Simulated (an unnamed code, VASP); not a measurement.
# Two plane-wave programs on Al16NiN16

POSCAR

```
Al16NiN16
1.0
    6.2595139100      0.0000000600      0.0000000000
   -3.1297570100      5.4208980300      0.0000000000
    0.0000000000      0.0000000000     10.0348065900
Al N Ni
16 16 1
Direct
    0.3350332000      0.1676668000      0.2411502400
    0.1751648200      0.3514592600      0.5052236900
    0.3340810600      0.1671770300      0.7467186100
    0.1659153000      0.3329746000      0.9941182100
    0.3327037100      0.6665143600      0.2416705200
    0.1751459200      0.8240155600      0.5052075100
    0.3327082300      0.6664925700      0.7529488400
    0.1659062500      0.8332410100      0.9941185100
    0.8315154200      0.1676895800      0.2411623400
    0.6659625000      0.3331375100      0.4981796600
    0.8320043900      0.1671907600      0.7466856700
    0.6660185300      0.3331540900      0.9931657600
    0.8315137800      0.6641357700      0.2411629900
    0.6477227700      0.8240138600      0.5052526200
    0.8319957600      0.6650819900      0.7466883000
    0.6662319400      0.8332687400      0.9940936500
    0.3469751200      0.1736466500      0.4435394000
    0.1674255800      0.3359926200      0.1842346200
    0.3325477200      0.1664231900      0.9385069500
    0.1677209300      0.3364984500      0.6947556400
    0.3326933900      0.6665083600      0.4362461200
    0.1674190800      0.8317430500      0.1842318300
    0.3326893800      0.6665021200      0.9411996900
    0.1677061800      0.8314873800      0.6947471000
    0.8255236900      0.1736567200      0.4436537000
    0.6660273800      0.3331639400      0.1851792300
    0.8327552900      0.1664482500      0.9384734800
    0.6660038600      0.3331332200      0.6918097300
    0.8255033100      0.6521743400      0.4436295100
    0.6632243800      0.8317741900      0.1842133900
    0.8327402400      0.6665929400      0.9384780200
    0.6626979300      0.8314838800      0.6947712400
   -0.0007133900     -0.0001852200      0.4000407300
```

INCAR.step1

```
PREC = Accurate
ENCUT = 520
EDIFF = 1E-5
ISMEAR = -1
SIGMA = 0.01
LREAL = Auto
LASPH = True
NELM = 120
ALGO = Normal
ISIF = 2
LWAVE = True
NBANDS = 91
GGA = PE
GGA_COMPAT = False
```

Contents of INCAR.step2:

```
PREC = Accurate
ENCUT = 520
EDIFF = 1E-6
ISMEAR = -1
SIGMA = 0.01
LREAL = Auto
LASPH = True
NELM = 120
ALGO = Normal
ISIF = 2
LWAVE = False
LCHARG = True
GGA = PE
LHFCALC = True
AEXX = 0.25
PRECFOCK = Fast
LELF = True
LVHAR = True
NBANDS = 91
ISTART = 1
GGA_COMPAT = False
```

The input KPOINTS:

```
regular mesh
0
Gamma
  1 1 1
```

Input for the unnamed code:

```yaml
crystal:
  lattice:
    - [6.25951391, 6.0e-08, 0.0]
    - [-3.12975701, 5.42089803, 0.0]
    - [0.0, 0.0, 10.03480659]
  atoms:
    - { symbol: Al, position: [0.3350332, 0.1676668, 0.24115024] }
    - { symbol: Al, position: [0.17516482, 0.35145926, 0.50522369] }
    - { symbol: "N", position: [0.34697512, 0.17364665, 0.4435394] }
    - { symbol: "N", position: [0.16742558, 0.33599262, 0.18423462] }
    - { symbol: Al, position: [0.33408106, 0.16717703, 0.74671861] }
    - { symbol: Al, position: [0.1659153, 0.3329746, 0.99411821] }
    - { symbol: "N", position: [0.33254772, 0.16642319, 0.93850695] }
    - { symbol: "N", position: [0.16772093, 0.33649845, 0.69475564] }
    - { symbol: Al, position: [0.33270371, 0.66651436, 0.24167052] }
    - { symbol: Al, position: [0.17514592, 0.82401556, 0.50520751] }
    - { symbol: "N", position: [0.33269339, 0.66650836, 0.43624612] }
    - { symbol: "N", position: [0.16741908, 0.83174305, 0.18423183] }
    - { symbol: Al, position: [0.33270823, 0.66649257, 0.75294884] }
    - { symbol: Al, position: [0.16590625, 0.83324101, 0.99411851] }
    - { symbol: "N", position: [0.33268938, 0.66650212, 0.94119969] }
    - { symbol: "N", position: [0.16770618, 0.83148738, 0.6947471] }
    - { symbol: Al, position: [0.83151542, 0.16768958, 0.24116234] }
    - { symbol: Al, position: [0.6659625, 0.33313751, 0.49817966] }
    - { symbol: "N", position: [0.82552369, 0.17365672, 0.4436537] }
    - { symbol: "N", position: [0.66602738, 0.33316394, 0.18517923] }
    - { symbol: Al, position: [0.83200439, 0.16719076, 0.74668567] }
    - { symbol: Al, position: [0.66601853, 0.33315409, 0.99316576] }
    - { symbol: "N", position: [0.83275529, 0.16644825, 0.93847348] }
    - { symbol: "N", position: [0.66600386, 0.33313322, 0.69180973] }
    - { symbol: Al, position: [0.83151378, 0.66413577, 0.24116299] }
    - { symbol: Al, position: [0.64772277, 0.82401386, 0.50525262] }
    - { symbol: "N", position: [0.82550331, 0.65217434, 0.44362951] }
    - { symbol: "N", position: [0.66322438, 0.83177419, 0.18421339] }
    - { symbol: Al, position: [0.83199576, 0.66508199, 0.7466883] }
    - { symbol: Al, position: [0.66623194, 0.83326874, 0.99409365] }
    - { symbol: "N", position: [0.83274024, 0.66659294, 0.93847802] }
    - { symbol: "N", position: [0.66269793, 0.83148388, 0.69477124] }
    - { symbol: Ni, position: [-0.00071339, -0.00018522, 0.40004073] }
basis:
  ecutwfc: 420
  xc_grid: 2
hamiltonian:
  xc: pbe0
  pseudopotentials: { kind: paw, paw: { folder: soft_1 } }
kpoints:
  mp_grid: { grid: [1, 1, 1] }
scf:
  occupations: { method: fermi_dirac, width: 0.01 }
  max_iter: 120
output:
  forces: true
  eigenvalues: true
checkpoint:
  write: "../q0.start.pbe0.run"
  compress: false
  write_wavefunctions: false
  write_every: 100000
```

Alike in both runs: task single point; functional PBE0; k mesh 1 × 1 × 1; occupations fermi-dirac, width 0.01 eV; no spin polarisation.

```csv
,VASP,unnamed code
version,VASP 6.6.1,unnamed code
potentials or method,"VASP PAW PBE potentials, release 64 (Al, N, Ni)",plane-wave PAW DFT
plane-wave cutoff (eV),520,420
valence electrons in the cell,138,146
```

VASP gave:

| Item | Value |
| --- | --- |
| gap on the k mesh at the Fermi level (eV) | 4.36 |
| rms of the force components (eV/Å) | 0.056 |

Task: Which values does the unnamed code return?

Result: gap on the k mesh at the Fermi level (eV): 4.28; rms of the force components (eV/Å): 0.064.

VASP's potentials hold 138 valence electrons a cell and the unnamed code's 146, so a difference there can come from the potentials and not from the codes.

Cost of the runs:

|  | unnamed code | VASP |
| --- | --- | --- |
| wall time | 5 s | not given |
| run on | 8 threads | 1 core |
| processor | Intel Xeon 6975P-C (Granite Rapids) | Intel Xeon 8259CL |
| launch command | `dft run input.yaml --threads 8 --pin off --max-ram 18841MiB --backend cpu --events-out ev --progress --plain --runs-dir out` | `mpirun -np 1 vasp_gam > vasp.out` |

Each time is that of a single run on a shared host, so it is rough. A run may also have computed things that aren't shown. The unnamed code was a development build. These times show the scale of the cost.
